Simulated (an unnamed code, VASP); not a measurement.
## Sn: VASP beside the unnamed code

POSCAR

```
Sn
1.0
   -1.8837207244      1.8837207244      1.8837207244
    1.8837207244     -1.8837207244      1.8837207244
    1.8837207244      1.8837207244     -1.8837207244
Sn
1
Direct
    0.0000000000      0.0000000000      0.0000000000
```

Contents of INCAR.step1:

```
SYSTEM = Sn
PREC = Accurate
ENCUT = 400
EDIFF = 1E-5
ISMEAR = 0
SIGMA = 0.05
LREAL = .False.
LASPH = .True.
NELM = 120
ALGO = Normal
ISIF = 2
LWAVE = .True.
LCHARG = .False.
NBANDS = 13
GGA = PE
GGA_COMPAT = .False.
```

INCAR.step2

```
SYSTEM = Sn
PREC = Accurate
ENCUT = 400
EDIFF = 1E-6
ISMEAR = 0
SIGMA = 0.05
LREAL = .False.
LASPH = .True.
NELM = 120
ALGO = Normal
ISIF = 2
LWAVE = .False.
LCHARG = .False.
GGA = PE
LHFCALC = .True.
HFSCREEN = 0.2079
PRECFOCK = Normal
NBANDS = 13
ISTART = 1
GGA_COMPAT = .False.
```

KPOINTS

```
Automatic mesh
0
Gamma
  8 8 8
  0 0 0
```

Input for the unnamed code:

```yaml
crystal:
  lattice:
    - [-1.8837207244, 1.8837207244, 1.8837207244]
    - [1.8837207244, -1.8837207244, 1.8837207244]
    - [1.8837207244, 1.8837207244, -1.8837207244]
  atoms:
    - { symbol: Sn, position: [0.0, 0.0, 0.0] }
basis:
  ecutwfc: 420
  ecutrho_ratio: 4
kpoints:
  mp_grid: { grid: [8, 8, 8] }
  band_path:
    path:
      - [[0.0, 0.0, 0.0], [0.5, -0.5, 0.5], [0.0, 0.0, 0.5], [0.0, 0.0, 0.0], [0.25, 0.25, 0.25], [0.5, -0.5, 0.5]]
      - [[0.25, 0.25, 0.25], [0.0, 0.0, 0.5]]
    npoints: 4
hamiltonian:
  xc: hse06
scf:
  occupations: { method: gaussian, width: 0.05 }
output:
  forces: true
  stress: true
  eigenvalues: true
  populations: true
  dos: { projected: true, de: 0.02 }
  bader: false
```

Alike in both runs: task single point; functional HSE06; k mesh 8 × 8 × 8; occupations gaussian, width 0.05 eV; no spin polarisation.

|  | VASP | unnamed code |
| --- | --- | --- |
| version | VASP 6.6.1 | unnamed code |
| potentials or method | VASP PAW PBE potentials, release 64 (Sn_d) | scalar-relativistic, plane waves, PAW |
| plane-wave cutoff (eV) | 400 | 420 |
| valence electrons in the cell | 14 | 14 |

VASP gave:

| Item | Value |
| --- | --- |
| pressure (GPa) | -0.2 |

Question: What did the unnamed code give for the same quantities?

Answer: Pressure (GPa): -0.1.

The functional is the same, so the differences come from potentials, cutoffs and numerics. The unnamed code's warnings: filled band counts differ across k points, stress exchange threshold loose, stress scf threshold loose.
